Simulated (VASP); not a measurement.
A run of VASP 6.6.1:

File POSCAR:

```
Hf
1.0
    3.1989353824      0.0000000000      0.0000000000
   -1.5994676912      2.7703593062      0.0000000000
    0.0000000000      0.0000000000      5.0437468660
Hf
2
Direct
    0.3333333333      0.6666666667      0.2500000000
    0.6666666667      0.3333333333      0.7500000000
```

INCAR.step1

```
PREC = Accurate
ENCUT = 520
ISMEAR = 0
SIGMA = 0.1
LREAL = False
LASPH = True
NELM = 100
NBANDS = 17
GGA = PE
ALGO = Normal
EDIFF = 1E-4
LWAVE = True
LCHARG = False
```

Contents of INCAR.step2:

```
PREC = Accurate
ENCUT = 520
EDIFF = 1E-6
ISMEAR = 0
SIGMA = 0.1
LREAL = False
LASPH = True
NELM = 100
ALGO = Normal
ISIF = 2
LWAVE = False
LCHARG = False
METAGGA = R2SCAN
LMIXTAU = True
NBANDS = 17
ISTART = 1
```

File KPOINTS:

```
regular mesh
0
Gamma
  18 18 8
```

Potentials or basis: VASP PAW PBE potentials, release 64 (Hf_pv).

Run with:

```sh
$ cat potpaw_PBE.64/Hf_pv/POTCAR > POTCAR
$ cp INCAR.step1 INCAR
$ mpirun -np 1 vasp_std > vasp.out
$ cp INCAR.step2 INCAR
$ mpirun -np 1 vasp_std > vasp.out
```

Hardware: 1 thread of Oxide Virtual Turin-like Processor, on a shared host.

Task: Estimate the wall time of this run.

Result: Wall time 13 min on 1 thread of Oxide Virtual Turin-like Processor, on a shared host, peak memory 0.22 GiB. Counts: k points 185.
